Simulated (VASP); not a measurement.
# PbS (Fm-3m) in VASP: single point with r2SCAN

Aim: the single point of PbS with r2SCAN.

Everything below comes from runs of VASP 6.6.1. Logs are shortened: lines on timing, memory, paths and dates and some standing lists are left out, and cuts for length are marked.

### 1 The cell of the first run

The structure is cubic, space group Fm-3m (No. 225). Conventional cell: a = 5.930 Å, b = 5.930 Å, c = 5.930 Å, α = 90.00°, β = 90.00°, γ = 90.00°. Within 3.9 Å of Pb (site symmetry m-3m) lie 6 S at 2.96 Å. Within 3.9 Å of S (site symmetry m-3m) lie 6 Pb at 2.96 Å.

### 2 Single point, r2SCAN

Contents of POSCAR:

```
PbS
1.0
    0.0000000000      2.9650000000      2.9650000000
    2.9650000000      0.0000000000      2.9650000000
    2.9650000000      2.9650000000      0.0000000000
Pb S
1 1
Direct
    0.0000000000      0.0000000000      0.0000000000
    0.5000000000      0.5000000000      0.5000000000
```

Contents of INCAR.step1:

```
ALGO = Normal ; EDIFF = 1E-5
ENCUT = 550 ; GGA = PE
GGA_COMPAT = False ; ISMEAR = 0
LASPH = True ; LCHARG = False
LREAL = False ; LWAVE = True
NBANDS = 17 ; NELM = 120
PREC = Accurate ; SIGMA = 0.1
```

Contents of INCAR.step2:

```
ALGO = Normal ; EDIFF = 1E-6
ENCUT = 550 ; GGA_COMPAT = False
ISIF = 2 ; ISMEAR = 0
ISTART = 1 ; LASPH = True
LCHARG = False ; LMIXTAU = True
LREAL = False ; LWAVE = False
METAGGA = R2SCAN ; NBANDS = 17
NELM = 120 ; PREC = Accurate
SIGMA = 0.1
```

Contents of KPOINTS:

```
k-points
0
Gamma
  6 6 6
```

Potentials or basis: VASP PAW PBE potentials, release 64 (Pb_d, S).

Started as:

```console
> cat potpaw_PBE.64/Pb_d/POTCAR potpaw_PBE.64/S/POTCAR > POTCAR
> cp INCAR.step1 INCAR
> mpirun -np 1 vasp_std > vasp.out
> cp INCAR.step2 INCAR
> mpirun -np 1 vasp_std > vasp.out
```

OUTCAR:

```text
EDIFF = 1E-6
   ENCUT = 550
   ISIF = 2
   ISMEAR = 0
   ISTART = 1
   LASPH = True
   LREAL = False
   METAGGA = R2SCAN
   NELM = 120
   PREC = Accurate

 ion  position               nearest neighbor table
   1  0.000  0.000  0.000-   2 2.96   2 2.96   2 2.96   2 2.96   2 2.96   2 2.96
   2  0.500  0.500  0.500-   1 2.96   1 2.96   1 2.96   1 2.96   1 2.96   1 2.96

  LATTYP: Found a face centered cubic cell.
 ALAT       =     5.9300000000

  Lattice vectors:

 A1 = (   0.0000000000,   2.9650000000,   2.9650000000)
 A2 = (   2.9650000000,   0.0000000000,   2.9650000000)
 A3 = (   2.9650000000,   2.9650000000,   0.0000000000)

Analysis of symmetry for initial positions (statically):
=====================================================================
 Subroutine PRICEL returns:
 Original cell was already a primitive cell.

 Routine SETGRP: Setting up the symmetry group for a
 face centered cubic supercell.

 Subroutine GETGRP returns: Found 48 space group operations
 (whereof 48 operations were pure point group operations)
 out of a pool of 48 trial point group operations.

The static configuration has the point symmetry O_h .

Analysis of symmetry for dynamics (positions and initial velocities):
=====================================================================
 Subroutine PRICEL returns:
 Original cell was already a primitive cell.

 Routine SETGRP: Setting up the symmetry group for a
 face centered cubic supercell.

 Subroutine GETGRP returns: Found 48 space group operations
 (whereof 48 operations were pure point group operations)
 out of a pool of 48 trial point group operations.

The dynamic configuration has the point symmetry O_h .

 Subroutine INISYM returns: Found 48 space group operations
 (whereof 48 operations are pure point group operations),
 and found     1 'primitive' translations

----------------------------------------------------------------------------------------

                                     Primitive cell

  volume of cell :      52.1320

  direct lattice vectors                    reciprocal lattice vectors
     0.000000000  2.965000000  2.965000000    -0.168634064  0.168634064  0.168634064
     2.965000000  0.000000000  2.965000000     0.168634064 -0.168634064  0.168634064
     2.965000000  2.965000000  0.000000000     0.168634064  0.168634064 -0.168634064

[... 70 lines left out ...]
   LSORBIT =      F    spin-orbit coupling
   LASPH  =      T    aspherical Exc in radial PAW
   ENCUT  =  550.0 eV  40.42 Ry    6.36 a.u.   8.02  8.02  8.02*2*pi/ulx,y,z
   NELM   =    120;   NELMIN=  2; NELMDL=  0     # of ELM steps
   EDIFF  = 0.1E-05   stopping-criterion for ELM
   LREAL  =      F    real-space projection
   EDIFFG = 0.1E-04   stopping-criterion for IOM
   NSW    =      0    number of steps for IOM
   IBRION =     -1    ionic relax: 0-MD 1-quasi-New 2-CG
   NFREE  =      0    steps in history (QN), initial steepest desc. (CG)
   ISIF   =      2    stress and relaxation
   ISYM   =      2    0-nonsym 1-usesym 2-fastsym
   POTIM  = 0.5000    time-step for ionic-motion
   TEBEG  =    0.0;   TEEND  =   0.0 temperature during run
   PSTRESS=    0.0 pullay stress
   NELECT =      20.0000    total number of electrons
   NUPDOWN=      -1.0000    fix difference up-down
   EMIN   =  10.00;   EMAX   =-10.00  energy-range for DOS
   EFERMI =   0.00;   METHOD = LEGACY
   ISMEAR =     0;   SIGMA  =   0.10  broadening in eV -4-tet -1-fermi 0-gaus
   EFERMI_NEDOS =   21; number of points for ismear=-14 and -15
   IALGO  =     38    algorithm
   IMIX   =      4    mixing-type and parameters
     AMIX     =   0.40;   BMIX     =  1.00
     AMIX_MAG =   1.60;   BMIX_MAG =  1.00
  volume/ion in A,a.u.               =      26.07       175.90
  Fermi-wavevector in a.u.,A,eV,Ry     =   1.189552  2.247928 19.252709  1.415034
  Thomas-Fermi vector in A             =   2.325657
   LORBIT       =      0    0 simple, 1 ext, 2 COOP (PROOUT), +10 PAW based schemes
   METAGGA = R2SCAN    functional components
   LHFCALC =     F    Hartree Fock is set to
   AEXX    =    0.0000 exact exchange contribution
   IVDW    =     0    specifies the selected vdW correction
   LEPSILON=     F    determine dielectric tensor
   LRPA    =     F    only Hartree local field effects (RPA)
 non-spin polarized calculation
 Gauss-broadening in eV      SIGMA  =   0.10
  energy-cutoff  :      550.00
  volume of cell :       52.13
 maximum number of plane-waves:      1544
   NGX = 17   NGY = 17   NGZ = 17

 number of electron      19.9999998 magnetization

 Free energy of the ion-electron system (eV)
  ---------------------------------------------------
  ext. energy  EPLUGINS =         0.00000000
  ---------------------------------------------------
  free energy    TOTEN  =       -65.60802831 eV

  energy without entropy =      -65.60802817  energy(sigma->0) =      -65.60802824

 E-fermi :   6.0292     XC(G=0): -10.2596

 val. band max:        5.7197071495   @ k =   0.5000   0.0000   0.0000
 cond. band min:       6.3386952549   @ k =   0.5000   0.0000   0.0000
 fundamental gap:      0.6189881055
 Fermi energy:         6.0292000239

 k-point     1 :       0.0000    0.0000    0.0000
  band No.  band energies     occupation
      1     -11.7402      2.00000
      2     -11.7402      2.00000
      3     -11.7402      2.00000
      4     -11.7245      2.00000
      5     -11.7245      2.00000
      6      -8.5120      2.00000
[... 297 lines left out ...]
      4     -11.7017      2.00000
      5     -11.6792      2.00000
      6      -6.7670      2.00000
[... 9 lines left out ...]
     16      18.1856      0.00000
     17      18.4906      0.00000

------------------------ aborting loop because EDIFF is reached ----------------------------------------

  FORCE on cell =-STRESS in cart. coord.  units (eV):
  Direction    XX          YY          ZZ          XY          YZ          ZX
  --------------------------------------------------------------------------------------
  -------------------------------------------------------------------------------------
  Total        0.4354793      0.4354793      0.4354793      0.0000000      0.0000000     -0.0000000
  in kB       13.3836324     13.3836324     13.3836324      0.0000000      0.0000000     -0.0000000
  external PRESSURE =      13.3836324 kB  Pullay stress =       0.0000000 kB

 VOLUME and BASIS-vectors are now :
 -----------------------------------------------------------------------------
  energy-cutoff  :      550.00
  volume of cell :       52.13
      direct lattice vectors                 reciprocal lattice vectors
     0.000000000  2.965000000  2.965000000    -0.168634064  0.168634064  0.168634064
     2.965000000  0.000000000  2.965000000     0.168634064 -0.168634064  0.168634064
     2.965000000  2.965000000  0.000000000     0.168634064  0.168634064 -0.168634064

 POSITION                                       TOTAL-FORCE (eV/Angst)
 -----------------------------------------------------------------------------------
      0.00000      0.00000      0.00000         0.000000      0.000000      0.000000
      2.96500      2.96500      2.96500         0.000000     -0.000000     -0.000000
 -----------------------------------------------------------------------------------
    total drift:                                0.000000     -0.000000     -0.000000

  FREE ENERGIE OF THE ION-ELECTRON SYSTEM (eV)
  ---------------------------------------------------
  free  energy   TOTEN  =       -65.6080283112 eV

  energy  without entropy=      -65.6080281666  energy(sigma->0) =      -65.60802824
```

OUTCAR.step1:

```text
EDIFF = 1E-5
   ENCUT = 550
   GGA = PE
   ISMEAR = 0
   LASPH = True
[... 529 lines left out ...]
 -----------------------------------------------------------------------------------
      0.00000      0.00000      0.00000         0.000000      0.000000      0.000000
      2.96500      2.96500      2.96500        -0.000000     -0.000000     -0.000000
 -----------------------------------------------------------------------------------
    total drift:                                0.000000     -0.000000     -0.000000

  FREE ENERGIE OF THE ION-ELECTRON SYSTEM (eV)
  ---------------------------------------------------
  free  energy   TOTEN  =        -8.7570158868 eV

  energy  without entropy=       -8.7569375515  energy(sigma->0) =       -8.75697672
```

Run time: 56 s. Hardware: 1 thread of Intel Xeon 8481C, shared host; peak memory 0.19 GiB.

Results:

* Free energy: -65.6080 eV
* Pressure: 1.3 GPa
* Band gap on the k mesh: 0.62 eV

Caveat: the PAW data sets were made with another functional, which shifts forces and pressure a little; spin-orbit coupling is left out, which moves the levels of the heavy elements. A k mesh can miss the band edges.
